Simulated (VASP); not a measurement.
The system is Si2Sn.

```
CELL_PARAMETERS angstrom
0.00000 3.07227 3.07227
3.07227 0.00000 3.07227
3.07227 3.07227 0.00000
ATOMIC_POSITIONS crystal
Si 0.00000 0.00000 0.00000
Si 0.75000 0.75000 0.75000
Sn 0.25000 0.25000 0.25000
```

The cell was generated, and may not be a known phase.

* Program: VASP 6.6.1
* Task: relaxation of cell and atoms
* Functional: PBE
* Potentials or basis: VASP PAW PBE potentials, release 64 (Si, Sn_d)
* Cutoff: 500 eV
* k mesh: 6 × 6 × 6
* Occupations: gaussian, width 0.2 eV
* Spin: no spin polarisation

At the start: pressure 9.3 GPa; volume 19.33 Å³/atom.

**Question.** How do energy, volume and symmetry change on relaxing?

**Answer.** Over 3 steps the energy falls by 69.6 meV/atom and the volume is 21.95 Å³/atom (+13.6 %); space group F-43m (No. 216, to 0.1 Å) before and after.

Step by step:
```csv
step,energy change (eV),largest force (eV/Å),pressure (GPa),volume (Å³)
1,0.0000,0.0000,9.33,58.00
2,-0.1974,0.0000,-1.68,67.96
3,-0.2087,0.0000,0.01,65.86
```

Final structure:
```
Si Sn
1.0
     0.00000    3.20522    3.20522
     3.20522    0.00000    3.20522
     3.20522    3.20522    0.00000
Si Sn
2 1
Direct
  0.00000 0.00000 0.00000
  0.75000 0.75000 0.75000
  0.25000 0.25000 0.25000
```

Cost: the PBE cell relaxation behind this (3 atoms in its input) took 30 s of wall time on one MPI rank of Intel Xeon 8481C. Launch command: `mpirun -np 1 vasp_std > vasp.out`. The host was shared, so the time is rough.
